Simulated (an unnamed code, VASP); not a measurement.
## MgO: VASP beside the unnamed code

File INCAR:

```
PREC = Accurate
ENCUT = 600
EDIFF = 1E-6
ISMEAR = 0
SIGMA = 0.02
LREAL = False
LASPH = True
NELM = 80
ALGO = Normal
ISIF = 3
LWAVE = False
LCHARG = False
IBRION = 2
NSW = 100
EDIFFG = -0.002
```

File KPOINTS:

```
Automatic mesh
0
Gamma
  10 10 10
```

The input POSCAR:

```
MgO
1.0
    0.0000000000      2.0816499862      2.0816499862
    2.0816499862      0.0000000000      2.0816499862
    2.0816499862      2.0816499862      0.0000000000
Mg O
1 1
Direct
    0.0000000000      0.0000000000      0.0000000000
    0.5000000000      0.5000000000      0.5000000000
```

Input for the unnamed code:

```yaml
crystal:
  lattice:
    - [0.0, 2.0816499862, 2.0816499862]
    - [2.0816499862, 0.0, 2.0816499862]
    - [2.0816499862, 2.0816499862, 0.0]
  atoms:
    - { symbol: Mg, position: [0.0, 0.0, 0.0] }
    - { symbol: O, position: [0.5, 0.5, 0.5] }
basis:
  ecutwfc: 420
kpoints:
  mp_grid: { grid: [10, 10, 10] }
hamiltonian:
  xc: lda
  pseudopotentials: { kind: paw, paw: { folder: soft_1 } }
scf:
  occupations: { method: gaussian, width: 0.02 }
output:
  forces: true
  stress: true
  eigenvalues: true
relax:
  adjacent_minimum: "off"
  f_tol: 0.002
  max_steps: 80
  cell: { stress_tol: 0.02 }
```

Alike in both runs: task relaxation of cell and atoms; functional LDA; k mesh 10 × 10 × 10; occupations gaussian, width 0.02 eV; no spin polarisation.

|  | VASP | unnamed code |
| --- | --- | --- |
| version | VASP 6.6.1 | unnamed code |
| potentials or method | VASP PAW LDA potentials, release 64 (Mg, O), cutoff 600 eV | scalar-relativistic, plane waves, PAW |
| valence electrons in the cell | 8 | 16 |

The unnamed code gave:

| Quantity | Value |
| --- | --- |
| gap on the k mesh at the Fermi level, each at its own relaxed structure (eV) | 5.03 |
| relaxed volume (Å³/atom) | 9.00 |
| relaxed cell length with the largest relative difference (Å) | 2.942 |

Task: Which values does VASP return?

Result: gap on the k mesh at the Fermi level, each at its own relaxed structure (eV): 5.15; relaxed volume (Å³/atom): 8.89; relaxed cell length with the largest relative difference (Å): 2.930.

LDA's correlation is that of Perdew and Zunger in VASP and of Perdew and Wang (1992) in the unnamed code. VASP's potentials hold 8 valence electrons a cell and the unnamed code's 16, so a difference there can come from the potentials and not from the codes.

Run times:

|  | VASP | unnamed code |
| --- | --- | --- |
| wall time | not given | 1.9 s |
| run on | 1 core | 2 threads |
| processor | Intel Xeon 6975P-C | Intel Xeon 6975P-C (Granite Rapids) |
| launch command | `mpirun -np 1 vasp_std > vasp.out` | `dft run input.yaml --threads 2 --pin off --max-ram 6144MiB --backend cpu --events-out ev --progress --plain --runs-dir out` |

Each time is that of a single run on a shared host, so it is rough. The unnamed code's time covers its whole relaxation, of 4 steps. The unnamed code was a development build. These times show the scale of the cost.
